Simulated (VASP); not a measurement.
A run of VASP 6.6.1:

INCAR

```
SYSTEM = Fe3W
  PREC = Accurate
  ENCUT = 520
  EDIFF = 1E-6
  ISMEAR = -1
  SIGMA = 0.05
  LREAL = .False.
  LASPH = .True.
  NELM = 150
  ALGO = Normal
  ISIF = 2
  LWAVE = .False.
  LCHARG = .False.
  ISPIN = 2
  MAGMOM = 3.5 3.5 3.5 0
  LORBIT = 11
  LMAXMIX = 4
  NBANDS = 31
```

The input KPOINTS:

```
Automatic mesh
0
Gamma
  6 6 6
  0 0 0
```

File POSCAR:

```
Fe3W
1.0
    3.6335800000      0.0000000000      0.0000000000
    0.0000000000      3.6335800000      0.0000000000
    0.0000000000      0.0000000000      3.6335800000
Fe W
3 1
Direct
    0.0000000000      0.5000000000      0.5000000000
    0.5000000000      0.0000000000      0.4724789326
    0.5000000000      0.5000000000      0.0000000000
    0.0000000000      0.0000000000      0.0000000000
```

Potentials or basis: VASP PAW LDA potentials, release 64 (Fe, W_sv).

Run with:

```bash
$ cat potpaw_LDA.64/Fe/POTCAR potpaw_LDA.64/W_sv/POTCAR > POTCAR
$ mpirun -np 1 vasp_std > vasp.out
```

Hardware: 1 thread of Intel Xeon 8259CL (shared host).

Problem. How long does it take, and how much memory?

Solution. It took 6.2 min on 1 thread of Intel Xeon 8259CL, on a shared host, peak memory 0.26 GiB. Counts: scf iterations 20, k points 64.
